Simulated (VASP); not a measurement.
Here is a VASP 6.6.1 calculation.

Contents of INCAR:

```
  ALGO = Normal
  EDIFF = 1E-6
  ENCUT = 600
  GGA = PE
  GGA_COMPAT = False
  ISIF = 2
  ISMEAR = 0
  IVDW = 12
  LASPH = True
  LCHARG = False
  LREAL = False
  LWAVE = False
  NBANDS = 35
  NELM = 120
  PREC = Accurate
  SIGMA = 0.02
```

File KPOINTS:

```
k-points
0
Gamma
  6 6 6
```

POSCAR

```
Al2O3
1.0
    2.3894869758      1.3795709320      4.3451838781
   -2.3894869758      1.3795709320      4.3451838781
    0.0000000000     -2.7591419141      4.3451838623
Al O
4 6
Direct
    0.3520764427      0.3520764427      0.3520764427
    0.1479235573      0.1479235573      0.1479235573
    0.6479235573      0.6479235573      0.6479235573
    0.8520764427      0.8520764427      0.8520764427
    0.5563832588      0.9436167412      0.2500000000
    0.2500000000      0.5563832588      0.9436167412
    0.9436167412      0.2500000000      0.5563832588
    0.4436167412      0.0563832588      0.7500000000
    0.7500000000      0.4436167412      0.0563832588
    0.0563832588      0.7500000000      0.4436167412
```

Potentials or basis: VASP PAW PBE potentials, release 64 (Al, O).

Launch:

```sh
$ cat potpaw_PBE.64/Al/POTCAR potpaw_PBE.64/O/POTCAR > POTCAR
$ mpirun -np 1 vasp_std > vasp.out
```

Q: What does it give for the pressure?

A: -0.4 GPa.

Q: Estimate the largest force.

A: 0.008 eV/Å.

Forces on the atoms (eV/Å):
```
Al   0.000  0.000  0.008
Al   0.000  0.000 -0.008
Al   0.000  0.000 -0.008
Al   0.000  0.000  0.008
O    0.001  0.000  0.000
O   -0.001  0.001  0.000
O   -0.001 -0.001  0.000
O   -0.001  0.000  0.000
O    0.001 -0.001  0.000
O    0.001  0.001  0.000
```

Run time: the PBE+D3(BJ) single point behind this (10 atoms in its input) took 2 min of wall time on one MPI rank of Intel Xeon 8481C. The host was shared, so the time is rough.
